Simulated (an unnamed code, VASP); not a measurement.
## Two plane-wave programs on HfGa2As2

INCAR

```
PREC = Accurate
ENCUT = 600
EDIFF = 1E-6
ISMEAR = 0
SIGMA = 0.1
LREAL = False
LASPH = True
NELM = 60
ALGO = Fast
ISIF = 3
LWAVE = False
LCHARG = False
GGA = PE
IBRION = 2
NSW = 90
EDIFFG = -0.04
```

The input KPOINTS:

```
regular mesh
0
Gamma
  6 6 4
```

POSCAR

```
HfGa2As2
1.0
    4.6573853147      0.0000000000      0.0000000000
   -2.3286926573      4.0334139977      0.0000000000
    0.0000000000      0.0000000000      5.4103091839
Hf Ga As
1 2 2
Direct
    0.0000000000      0.0000000000      0.0899406387
    0.3333333333      0.6666666667      0.7885342890
    0.6666666667      0.3333333333      0.7885342890
    0.3333333333      0.6666666667      0.3073115717
    0.6666666667      0.3333333333      0.3073115717
```

Input for the unnamed code:

```yaml
crystal:
  lattice:
    - [4.6573853147, 0.0, 0.0]
    - [-2.3286926573, 4.0334139977, 0.0]
    - [0.0, 0.0, 5.4103091839]
  atoms:
    - { symbol: Hf, position: [0.0, 0.0, 0.0899406387] }
    - { symbol: Ga, position: [0.3333333333, 0.6666666667, 0.788534289] }
    - { symbol: Ga, position: [0.6666666667, 0.3333333333, 0.788534289] }
    - { symbol: As, position: [0.3333333333, 0.6666666667, 0.3073115717] }
    - { symbol: As, position: [0.6666666667, 0.3333333333, 0.3073115717] }
basis:
  ecutwfc: 420
kpoints:
  mp_grid: { grid: [6, 6, 4] }
hamiltonian:
  xc: pbe
scf:
  occupations: { method: gaussian, width: 0.1 }
  lower_state_search: "off"
output:
  forces: true
  stress: true
  eigenvalues: true
relax:
  adjacent_minimum: "off"
  f_tol: 0.04
  max_steps: 70
  cell: { stress_tol: 0.4 }
```

Alike in both runs: task relaxation of cell and atoms; functional PBE; k mesh 6 × 6 × 4; occupations gaussian, width 0.1 eV; no spin polarisation.

|  | VASP | unnamed code |
| --- | --- | --- |
| version | VASP 6.6.1 | unnamed code |
| potentials or method | VASP PAW PBE potentials, release 64 (Hf_pv, Ga_d, As) | scalar-relativistic, plane waves, PAW |
| plane-wave cutoff (eV) | 600 | 420 |
| valence electrons in the cell | 46 | 82 |

|  | VASP | unnamed code | unnamed code less VASP |
| --- | --- | --- | --- |
| gap on the k mesh at the Fermi level, each at its own relaxed structure (eV) | none | none | - |
| relaxed volume (Å³/atom) | 20.23 | 20.17 | -0.065 |
| relaxed length of the cell vector where the two differ most in proportion (Å) | 4.575 | 4.564 | -0.0115 |

A gap of «none» marks a metal or a gap that the smearing closes. VASP's potentials hold 46 valence electrons a cell and the unnamed code's 82, so a difference there can come from the potentials and not from the codes.

Spin-orbit coupling is off throughout.

Run times:

|  | unnamed code | VASP |
| --- | --- | --- |
| wall time | 44 s | not given |
| run on | 1 thread | 1 core |
| processor | Intel Xeon 6975P-C (Granite Rapids) | AMD EPYC 9R45 (Zen 5) |
| launch command | `dft run input.yaml --threads 1 --pin off --max-ram 2560MiB --backend cpu --events-out ev --progress --plain --runs-dir out` | `mpirun -np 1 vasp_std > vasp.out` |

Each run was timed once on a host shared with other jobs, which can slow it. The unnamed code's time covers its whole relaxation, of 8 steps. The unnamed code was a development build. These times show the scale of the cost.
